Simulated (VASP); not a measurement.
## BeSe3: single point with PBE

The system is BeSe3.

```
CELL_PARAMETERS angstrom
3.58651 -4.08564 0.00000
3.58651 4.08564 0.00000
0.00000 0.00000 4.34341
ATOMIC_POSITIONS crystal
Be 0.00000 0.00000 0.31907
Se 0.50000 0.50000 0.50105
Se 0.74332 0.74332 0.11786
Se 0.25668 0.25668 0.11786
```

The cell was generated, and may not be a known phase.

```yaml
Program: VASP 6.6.1
Task: single point
Functional: PBE
Potentials_or_basis: VASP PAW PBE potentials, release 64 (Be, Se)
Cutoff: 600 eV
k_mesh: 4 × 4 × 5
Occupations: gaussian, width 0.2 eV
Spin: no spin polarisation
Dipole_correction: no
Further_INCAR_settings: ALGO = Normal; EDIFF = 1e-06; NBANDS = 18
```

```
Pressure               : 0.2 GPa
Largest force          : 0.040 eV/Å
Band gap on the k mesh : zero (bands 10 and 11 overlap by 0.19 eV)
```

Forces on the atoms (eV/Å):
```
Be   0.000  0.000  0.040
Se   0.000  0.000  0.005
Se   0.008  0.000 -0.022
Se  -0.008  0.000 -0.022
```

Stress tensor (GPa, compression positive):
```
0.26 0.00 0.00
0.00 0.16 0.00
0.00 0.00 0.09
```

Levels at points of the mesh, in eV from the Fermi level:
```csv
k point,band 6,band 7,band 8,band 9,band 10,band 11,band 12,band 13,band 14,band 15
"(0.00, 0.00, 0.00)",-3.76,-2.94,-2.51,-2.14,-0.77,0.58,1.12,1.69,3.79,4.33
"(0.50, 0.00, 0.00)",-3.41,-3.39,-2.92,-2.30,0.06,0.33,1.92,2.19,3.55,5.97
"(0.50, 0.50, 0.00)",-4.11,-3.70,-2.57,-0.79,-0.44,0.60,0.93,2.00,3.98,4.72
```

Run time: 60 s on 1 thread of Intel Xeon 8481C (shared host), peak memory 0.29 GiB.

Caveat: semilocal functionals underestimate gaps, and a narrow one can read as zero.
